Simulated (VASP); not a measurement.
Crystal: Co.

```
Co
1.0
     2.47200    0.00000    0.00000
    -1.23600    2.14081    0.00000
     0.00000    0.00000    4.02114
Co
2
Direct
  0.66667 0.33333 0.75000
  0.33333 0.66667 0.25000
```

```yaml
Program: VASP 6.6.1
Task: relaxation of cell and atoms
Functional: PBEsol
Potentials_or_basis: VASP PAW PBE potentials, release 64 (Co)
Cutoff: 600 eV
k_mesh: 12 × 12 × 7
Occupations: fermi-dirac, width 0.05 eV
Spin: collinear spin, ferromagnetic start
Starting_moments: "[2.0, 2.0] μB"
```

At the start: pressure -6.7 GPa; volume 10.64 Å³/atom.

Task: Where does the relaxation end?

Result: Over 5 steps the energy falls by 7.3 meV/atom and the volume is 10.32 Å³/atom (-3.0 %); space group P6_3/mmc (No. 194, to 0.1 Å) before and after; moment 3.10 μB per cell.

Step by step:
| step | energy change (eV) | largest force (eV/Å) | pressure (GPa) | volume (Å³) |
| --- | --- | --- | --- | --- |
| 1 | 0.0000 | 0.0000 | -6.67 | 21.28 |
| 2 | 0.0036 | 0.0000 | 8.68 | 19.94 |
| 3 | -0.0145 | 0.0000 | 0.07 | 20.63 |
| 4 | -0.0145 | 0.0000 | 0.23 | 20.62 |
| 5 | -0.0147 | 0.0000 | 0.10 | 20.63 |

Final structure:
```yaml
crystal:
  lattice:
    - [2.45341, 0.00000, 0.00000]
    - [-1.22670, 2.12471, 0.00000]
    - [0.00000, 0.00000, 3.95783]
  atoms:
    - { symbol: Co, position: [0.66667, 0.33333, 0.75000] }
    - { symbol: Co, position: [0.33333, 0.66667, 0.25000] }
```

Caveat: the PAW data sets were made with another functional, which shifts forces and pressure a little.

The PBEsol cell relaxation behind this (2 atoms in its input) took 70 s (wall time) on one MPI rank of AMD EPYC 9R45 (Zen 5). Launch command: `mpirun -np 1 vasp_std > vasp.out`. The host was shared with other jobs, which can slow a run.
